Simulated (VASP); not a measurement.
# KBr (Pmma) in VASP: further runs

Runs on KBr. Level: LDA. Tasks: single point.

Program: VASP 6.6.1. These are calculated values, not measurements. Logs are shortened: lines on timing, memory, paths and dates and some standing lists are left out, and cuts for length are marked.

### Step 1. The cell of the first run

The structure is orthorhombic, space group Pmma (No. 51). Conventional cell: a = 7.596 Å, b = 3.798 Å, c = 3.798 Å, α = 90.00°, β = 90.00°, γ = 90.00°. Within 4.0 Å of K (site symmetry 2/m) lie 8 Br at 3.00 to 3.64 Å and 6 K at 3.80 Å. Within 4.0 Å of Br (site symmetry mm2) lie 8 K at 3.00 to 3.64 Å and 6 Br at 3.80 to 3.96 Å.

### Step 2. Single point, LDA (atoms displaced along a vibrational mode, the cell strained)

Contents of INCAR:

```
SYSTEM = KBr
PREC = Accurate
ENCUT = 520
EDIFF = 1E-6
ISMEAR = 0
SIGMA = 0.05
LREAL = .False.
LASPH = .True.
NELM = 80
ALGO = Normal
ISIF = 2
LWAVE = .False.
LCHARG = .False.
NBANDS = 24
```

Contents of KPOINTS:

```
Automatic mesh
0
Gamma
  6 6 4
  0 0 0
```

Contents of POSCAR:

```
KBr
1.0
    3.7982230815      0.0000000000      0.0000000000
    0.0000000000      3.7982230815      0.0000000000
    0.0000000000      0.0000000000      7.5964461630
K Br
2 2
Direct
    0.0000000000      0.0000000000      0.0000000000
    0.0000000000      0.0000000000      0.5000000000
    0.3545696532      0.5000000000      0.2500000000
    0.6454303468      0.5000000000      0.7500000000
```

Potentials or basis: VASP PAW LDA potentials, release 64 (K_sv, Br).

On the command line:

```console
$ cat potpaw_LDA.64/K_sv/POTCAR potpaw_LDA.64/Br/POTCAR > POTCAR
$ mpirun -np 1 vasp_std > vasp.out
```

OUTCAR:

```text
SYSTEM = KBr
   PREC = Accurate
   ENCUT = 520
   EDIFF = 1E-6
   ISMEAR = 0
   LREAL = .False.
   LASPH = .True.
   NELM = 80
   ISIF = 2

 ion  position               nearest neighbor table
   1  0.000  0.000  0.000-   3 3.00   4 3.00   3 3.00   4 3.00   2 3.80   2 3.80
   2  0.000  0.000  0.500-   3 3.00   4 3.00   3 3.00   4 3.00   1 3.80   1 3.80
   3  0.355  0.500  0.250-   1 3.00   2 3.00   1 3.00   2 3.00
   4  0.645  0.500  0.750-   1 3.00   2 3.00   1 3.00   2 3.00

  LATTYP: Found a simple tetragonal cell.
 ALAT       =     3.7982230815
 C/A-ratio  =     2.0000000000

  Lattice vectors:

 A1 = (   3.7982230815,   0.0000000000,   0.0000000000)
 A2 = (   0.0000000000,   3.7982230815,   0.0000000000)
 A3 = (   0.0000000000,   0.0000000000,   7.5964461630)

Analysis of symmetry for initial positions (statically):
=====================================================================
 Subroutine PRICEL returns:
 Original cell was already a primitive cell.

 Routine SETGRP: Setting up the symmetry group for a
 simple tetragonal supercell.

 Subroutine GETGRP returns: Found  8 space group operations
 (whereof  4 operations were pure point group operations)
 out of a pool of 16 trial point group operations.

The static configuration has the point symmetry C_2h.
 The point group associated with its full space group is D_2h.

Analysis of symmetry for dynamics (positions and initial velocities):
=====================================================================
 Subroutine PRICEL returns:
 Original cell was already a primitive cell.

 Routine SETGRP: Setting up the symmetry group for a
 simple tetragonal supercell.

 Subroutine GETGRP returns: Found  8 space group operations
 (whereof  4 operations were pure point group operations)
 out of a pool of 16 trial point group operations.

The dynamic configuration has the point symmetry C_2h.
 The point group associated with its full space group is D_2h.

 Subroutine INISYM returns: Found  8 space group operations
 (whereof  4 operations are pure point group operations),
 and found     1 'primitive' translations

----------------------------------------------------------------------------------------

                                     Primitive cell

  volume of cell :     109.5901

  direct lattice vectors                    reciprocal lattice vectors
     3.798223082  0.000000000  0.000000000     0.263281008  0.000000000  0.000000000
     0.000000000  3.798223082  0.000000000     0.000000000  0.263281008  0.000000000
     0.000000000  0.000000000  7.596446163     0.000000000  0.000000000  0.131640504

  length of vectors
     3.798223082  3.798223082  7.596446163     0.263281008  0.263281008  0.131640504

  position of ions in fractional coordinates (direct lattice)
     0.000000000  0.000000000  0.000000000
     0.000000000  0.000000000  0.500000000
     0.354569653  0.500000000  0.250000000
     0.645430347  0.500000000  0.750000000

  ion indices of the primitive-cell ions
   primitive index   ion index
                 1           1
                 2           2
                 3           3
                 4           4

----------------------------------------------------------------------------------------

 KPOINTS: Automatic mesh

Automatic generation of k-mesh.
 Grid dimensions read from file:
 generate k-points for:    6    6    4

 Generating k-lattice:

  Cartesian coordinates                     Fractional coordinates (reciprocal lattice)
     0.043880168  0.000000000  0.000000000     0.166666667  0.000000000  0.000000000
     0.000000000  0.043880168  0.000000000     0.000000000  0.166666667  0.000000000
     0.000000000  0.000000000  0.032910126     0.000000000  0.000000000  0.250000000

  Length of vectors
     0.043880168  0.043880168  0.032910126

  Shift w.r.t. Gamma in fractional coordinates (k-lattice)
     0.000000000  0.000000000  0.000000000

 Subroutine IBZKPT returns following result:
 ===========================================

 Found     48 irreducible k-points:

 Following reciprocal coordinates:
            Coordinates               Weight
  0.000000  0.000000  0.000000      1.000000
  0.166667  0.000000  0.000000      2.000000
  0.000000  0.166667  0.000000      2.000000
  0.333333  0.000000  0.000000      2.000000
  0.000000  0.333333  0.000000      2.000000
  0.500000  0.000000  0.000000      1.000000
[... 16 lines left out ...]
  0.000000  0.500000  0.250000      2.000000
  0.166667  0.166667  0.250000      8.000000
 [... further k-points ...]
   k-points           NKPTS =     48   k-points in BZ     NKDIM =     48   number of bands    NBANDS=     24
   number of dos      NEDOS =    301   number of ions     NIONS =      4
   total plane-waves  NPLWV =  43904
   dimension x,y,z NGX =    28 NGY =   28 NGZ =   56
   dimension x,y,z NGXF=    56 NGYF=   56 NGZF=  112
   ions per type =               2   2
   NGX,Y,Z   is equivalent  to a cutoff of  12.26, 12.26, 12.26 a.u.
[... 62 lines left out ...]
 cond. band min:       4.1976311193   @ k =   0.0000   0.0000   0.0000
 fundamental gap:      4.1020293807
 Fermi energy:         0.3634627931

 k-point     1 :       0.0000    0.0000    0.0000
  band No.  band energies     occupation
      1     -27.8487      2.00000
      2     -27.8197      2.00000
      3     -13.5424      2.00000
      4     -13.1522      2.00000
      5     -11.5466      2.00000
      6     -11.5296      2.00000
[... 16 lines left out ...]
     23       8.8081      0.00000
     24       9.5037      0.00000

 k-point     2 :       0.1667    0.0000    0.0000
  band No.  band energies     occupation
      1     -27.8422      2.00000
      2     -27.8139      2.00000
      3     -13.5077      2.00000
      4     -13.1076      2.00000
      5     -11.5847      2.00000
      6     -11.5760      2.00000
[... 16 lines left out ...]
     23       9.1223      0.00000
     24       9.1359      0.00000

 k-point     3 :       0.0000    0.1667    0.0000
  band No.  band energies     occupation
      1     -27.8415      2.00000
      2     -27.8135      2.00000
      3     -13.4125      2.00000
      4     -13.2362      2.00000
      5     -11.5533      2.00000
      6     -11.5427      2.00000
[... 16 lines left out ...]
     23       9.0717      0.00000
     24       9.4058      0.00000

 k-point     4 :       0.3333    0.0000    0.0000
  band No.  band energies     occupation
      1     -27.8294      2.00000
      2     -27.8022      2.00000
      3     -13.4816      2.00000
      4     -12.9461      2.00000
      5     -11.7315      2.00000
      6     -11.7048      2.00000
[... 16 lines left out ...]
     23       8.4368      0.00000
     24       8.4449      0.00000

 k-point     5 :       0.0000    0.3333    0.0000
  band No.  band energies     occupation
      1     -27.8270      2.00000
      2     -27.8010      2.00000
      3     -13.3934      2.00000
      4     -13.0786      2.00000
      5     -11.7373      2.00000
      6     -11.6097      2.00000
[... 16 lines left out ...]
     23       9.2871      0.00000
     24       9.7148      0.00000

 k-point     6 :       0.5000    0.0000    0.0000
  band No.  band energies     occupation
      1     -27.8229      2.00000
      2     -27.7964      2.00000
      3     -13.4865      2.00000
      4     -12.8188      2.00000
      5     -11.8088      2.00000
      6     -11.8036      2.00000
[... 16 lines left out ...]
     23       8.7556      0.00000
     24       8.9528      0.00000
[... 379 lines left out ...]
 k-point    21 :       0.0000    0.3333    0.2500
  band No.  band energies     occupation
      1     -27.8232      2.00000
      2     -27.8048      2.00000
      3     -13.3501      2.00000
      4     -13.1266      2.00000
      5     -11.7619      2.00000
      6     -11.5594      2.00000
[... 16 lines left out ...]
     23       9.1766      0.00000
     24       9.3248      0.00000

 k-point    22 :       0.5000    0.0000    0.2500
  band No.  band energies     occupation
      1     -27.8190      2.00000
      2     -27.8003      2.00000
      3     -13.4139      2.00000
      4     -12.9596      2.00000
      5     -11.7725      2.00000
      6     -11.7196      2.00000
[... 16 lines left out ...]
     23       8.3003      0.00000
     24       9.3735      0.00000

 k-point    23 :       0.0000    0.5000    0.2500
  band No.  band energies     occupation
      1     -27.8161      2.00000
      2     -27.7984      2.00000
      3     -13.4004      2.00000
      4     -12.9661      2.00000
      5     -11.7830      2.00000
      6     -11.6764      2.00000
[... 16 lines left out ...]
     23       9.5056      0.00000
     24       9.5719      0.00000

 k-point    24 :       0.1667    0.1667    0.2500
  band No.  band energies     occupation
      1     -27.8312      2.00000
      2     -27.8118      2.00000
      3     -13.3533      2.00000
      4     -13.1915      2.00000
      5     -11.6125      2.00000
      6     -11.5848      2.00000
[... 16 lines left out ...]
     23       8.8181      0.00000
     24       9.0260      0.00000

 [... further k-points ...]
[... 5 lines left out ...]
  --------------------------------------------------------------------------------------
  -------------------------------------------------------------------------------------
  Total        1.5584102      3.0273702      2.5114518      0.0000000      0.0000000      0.0000000
  in kB       22.7835279     44.2593176     36.7167323      0.0000000      0.0000000      0.0000000
  external PRESSURE =      34.5865259 kB  Pullay stress =       0.0000000 kB

 VOLUME and BASIS-vectors are now :
 -----------------------------------------------------------------------------
  energy-cutoff  :      520.00
  volume of cell :      109.59
      direct lattice vectors                 reciprocal lattice vectors
     3.798223082  0.000000000  0.000000000     0.263281008  0.000000000  0.000000000
     0.000000000  3.798223082  0.000000000     0.000000000  0.263281008  0.000000000
     0.000000000  0.000000000  7.596446163     0.000000000  0.000000000  0.131640504

 POSITION                                       TOTAL-FORCE (eV/Angst)
 -----------------------------------------------------------------------------------
      0.00000      0.00000      0.00000         0.000000      0.000000      0.000000
      0.00000      0.00000      3.79822         0.000000      0.000000      0.000000
      1.34673      1.89911      1.89911         0.714155      0.000000     -0.000000
      2.45149      1.89911      5.69733        -0.714155     -0.000000      0.000000
 -----------------------------------------------------------------------------------
    total drift:                               -0.000000      0.000000     -0.000000

  FREE ENERGIE OF THE ION-ELECTRON SYSTEM (eV)
  ---------------------------------------------------
  free  energy   TOTEN  =       -13.1651261258 eV

  energy  without entropy=      -13.1651261258  energy(sigma->0) =      -13.16512613
```

It took 2.9 min on 1 thread of Intel Xeon 8259CL, shared host; peak memory 0.21 GiB.

Results:

* Free energy: -13.1651 eV
* Pressure: 3.5 GPa
* Largest force: 0.714 eV/Å
* Band gap on the k mesh: 4.10 eV (least direct gap 4.26 eV)

Forces on the atoms (eV/Å):
```
K    0.000  0.000  0.000
K    0.000  0.000  0.000
Br   0.714  0.000  0.000
Br  -0.714  0.000  0.000
```

Levels at points of the mesh, in eV from the valence-band top:
| k point | band 13 | band 14 | band 15 | band 16 | band 17 | band 18 | band 19 | band 20 |
| --- | --- | --- | --- | --- | --- | --- | --- | --- |
| (0.00, 0.00, 0.00) | -0.50 | -0.45 | -0.31 | -0.16 | 4.10 | 5.16 | 6.02 | 6.50 |
| (0.50, 0.00, 0.00) | -1.49 | -0.89 | -0.49 | -0.03 | 5.59 | 6.14 | 6.91 | 7.22 |
| (0.00, 0.50, 0.00) | -1.59 | -0.75 | -0.17 | -0.05 | 5.11 | 6.23 | 6.35 | 6.90 |
| (0.50, 0.50, 0.00) | -1.86 | -1.67 | -1.61 | -0.27 | 4.93 | 6.50 | 6.99 | 7.13 |
| (0.00, 0.00, 0.50) | -0.43 | -0.43 | -0.32 | -0.32 | 5.38 | 5.38 | 6.13 | 6.13 |
| (0.50, 0.00, 0.50) | -1.03 | -1.03 | -0.27 | -0.27 | 5.78 | 5.78 | 6.87 | 6.87 |
| (0.00, 0.50, 0.50) | -1.27 | -1.27 | -0.02 | -0.02 | 5.95 | 5.95 | 6.75 | 6.75 |
| (0.50, 0.50, 0.50) | -1.85 | -1.85 | -1.11 | -1.11 | 5.80 | 5.80 | 6.80 | 6.80 |

Caveat: the cell differs from its parent crystal (atoms displaced along a vibrational mode, the cell strained); the cell stands under pressure.

### Step 3. Single point, LDA (atoms displaced along a vibrational mode, the cell strained)

Contents of INCAR:

```
ALGO = Normal ; EDIFF = 1E-6
ENCUT = 520 ; ISIF = 2
ISMEAR = 0 ; LASPH = T
LCHARG = F ; LREAL = F
LWAVE = F ; NBANDS = 24
NELM = 80 ; PREC = Accurate
SIGMA = 0.05
```

Contents of KPOINTS:

```
k-points
0
Gamma
  6 6 4
```

Changes to POSCAR since step 2:

```diff
@@ -10,3 +10,3 @@
     0.0000000000      0.0000000000      0.5000000000
-    0.3545696532      0.5000000000      0.2500000000
-    0.6454303468      0.5000000000      0.7500000000
+    0.4127417919      0.5000000000      0.2500000000
+    0.5872582081      0.5000000000      0.7500000000
```

Potentials or basis: VASP PAW LDA potentials, release 64 (K_sv, Br).

On the command line:

```console
$ cat potpaw_LDA.64/K_sv/POTCAR potpaw_LDA.64/Br/POTCAR > POTCAR
$ mpirun -np 1 vasp_std > vasp.out
```

Wall time 3.1 min (1 thread of Intel Xeon 8259CL, shared host); peak memory 0.21 GiB.

The run converged. Its results:

```yaml
Free_energy: -13.4134 eV
Pressure: 1.7 GPa
Largest_force: 0.411 eV/Å
Band_gap_on_the_k_mesh: 4.14 eV (least direct gap 4.39 eV)
```

Forces in eV/Å, atoms in the order of the input:
```
K    0.000  0.000  0.000
K    0.000  0.000  0.000
Br   0.411  0.000  0.000
Br  -0.411  0.000  0.000
```

Stress tensor (GPa, compression positive):
```
1.42 0.00 0.00
0.00 2.09 0.00
0.00 0.00 1.73
```

Levels at points of the mesh, in eV from the valence-band top:
| k point | band 13 | band 14 | band 15 | band 16 | band 17 | band 18 | band 19 | band 20 |
| --- | --- | --- | --- | --- | --- | --- | --- | --- |
| (0.00, 0.00, 0.00) | -0.41 | -0.37 | -0.31 | -0.24 | 4.14 | 5.24 | 5.57 | 6.73 |
| (0.50, 0.00, 0.00) | -1.67 | -0.57 | -0.39 | 0.00 | 5.18 | 6.29 | 6.88 | 7.06 |
| (0.00, 0.50, 0.00) | -1.71 | -0.51 | -0.26 | -0.01 | 4.98 | 6.31 | 6.65 | 6.93 |
| (0.50, 0.50, 0.00) | -1.95 | -1.74 | -1.72 | -0.10 | 4.91 | 6.43 | 7.32 | 7.59 |
| (0.00, 0.00, 0.50) | -0.36 | -0.36 | -0.32 | -0.32 | 5.46 | 5.46 | 5.93 | 5.93 |
| (0.50, 0.00, 0.50) | -1.09 | -1.09 | -0.21 | -0.21 | 5.92 | 5.92 | 6.82 | 6.82 |
| (0.00, 0.50, 0.50) | -1.22 | -1.22 | -0.09 | -0.09 | 5.99 | 5.99 | 6.76 | 6.76 |
| (0.50, 0.50, 0.50) | -1.88 | -1.88 | -1.12 | -1.12 | 5.90 | 5.90 | 7.19 | 7.19 |

Caveat: the cell differs from its parent crystal (atoms displaced along a vibrational mode, the cell strained). A k mesh can miss the band edges.

### Step 4. Single point, LDA (atoms displaced along a vibrational mode, the cell strained)

Contents of INCAR:

```
SYSTEM = KBr
  ALGO = Normal
  EDIFF = 1E-6
  ENCUT = 520
  GGA = CA
  ISIF = 2
  ISMEAR = 0
  LASPH = .True.
  LCHARG = .False.
  LREAL = .False.
  LWAVE = .False.
  NBANDS = 24
  NELM = 80
  PREC = Accurate
  SIGMA = 0.05
```

Contents of KPOINTS:

```
k-points
0
Gamma
  6 6 4
  0 0 0
```

Changes to POSCAR since step 3:

```diff
@@ -10,3 +10,3 @@
     0.0000000000      0.0000000000      0.5000000000
-    0.4127417919      0.5000000000      0.2500000000
-    0.5872582081      0.5000000000      0.7500000000
+    0.3836557226      0.5000000000      0.2500000000
+    0.6163442774      0.5000000000      0.7500000000
```

On the command line:

```console
$ cat potpaw_LDA.64/K_sv/POTCAR potpaw_LDA.64/Br/POTCAR > POTCAR
$ mpirun -np 1 vasp_std > vasp.out
```

It took 2.4 min on 1 thread of Intel Xeon 8259CL, shared host; peak memory 0.21 GiB.

Results (log left out):

* Free energy: -13.3061 eV
* Pressure: 2.5 GPa
* Largest force: 0.561 eV/Å
* Band gap on the k mesh: 4.12 eV (least direct gap 4.33 eV)

Forces on the atoms (eV/Å):
```
K    0.000  0.000  0.000
K    0.000  0.000  0.000
Br   0.561  0.000  0.000
Br  -0.561  0.000  0.000
```

Stress tensor (GPa, compression positive):
```
1.84 0.00 0.00
0.00 3.12 0.00
0.00 0.00 2.56
```

Levels at points of the mesh, in eV from the valence-band top:
| k point | band 13 | band 14 | band 15 | band 16 | band 17 | band 18 | band 19 | band 20 |
| --- | --- | --- | --- | --- | --- | --- | --- | --- |
| (0.00, 0.00, 0.00) | -0.46 | -0.41 | -0.31 | -0.20 | 4.12 | 5.20 | 5.77 | 6.63 |
| (0.50, 0.00, 0.00) | -1.59 | -0.72 | -0.44 | -0.02 | 5.37 | 6.22 | 6.89 | 7.13 |
| (0.00, 0.50, 0.00) | -1.66 | -0.62 | -0.22 | -0.03 | 5.03 | 6.26 | 6.50 | 6.92 |
| (0.50, 0.50, 0.00) | -1.91 | -1.71 | -1.68 | -0.19 | 4.92 | 6.46 | 7.16 | 7.37 |
| (0.00, 0.00, 0.50) | -0.40 | -0.40 | -0.32 | -0.32 | 5.43 | 5.43 | 6.01 | 6.01 |
| (0.50, 0.00, 0.50) | -1.06 | -1.06 | -0.24 | -0.24 | 5.85 | 5.85 | 6.84 | 6.84 |
| (0.00, 0.50, 0.50) | -1.25 | -1.25 | -0.05 | -0.05 | 5.97 | 5.97 | 6.75 | 6.75 |
| (0.50, 0.50, 0.50) | -1.87 | -1.87 | -1.12 | -1.12 | 5.85 | 5.85 | 6.98 | 6.98 |

Caveat: the cell differs from its parent crystal (atoms displaced along a vibrational mode, the cell strained). A k mesh can miss the band edges.

### Step 5. Overview

| cell | gap on the mesh (eV) | pressure (GPa) | largest force (eV/Å) |
| --- | --- | --- | --- |
| as given, atomic positions A | 4.10 | 3.5 | 0.71 |
| as given, atomic positions B | 4.14 | 1.7 | 0.41 |
| as given, atomic positions C | 4.12 | 2.5 | 0.56 |

Alike in all rows: task single point; level LDA; potentials or basis VASP PAW LDA potentials, release 64 (K_sv, Br); no spin polarisation; k mesh 6 × 6 × 4; cutoff (eV) 520; smearing gaussian 0.05 eV.

Caveats: the cell stands under pressure (at least some runs).

Total energies depend on the potentials used, so only differences within one code and one set of settings carry meaning.
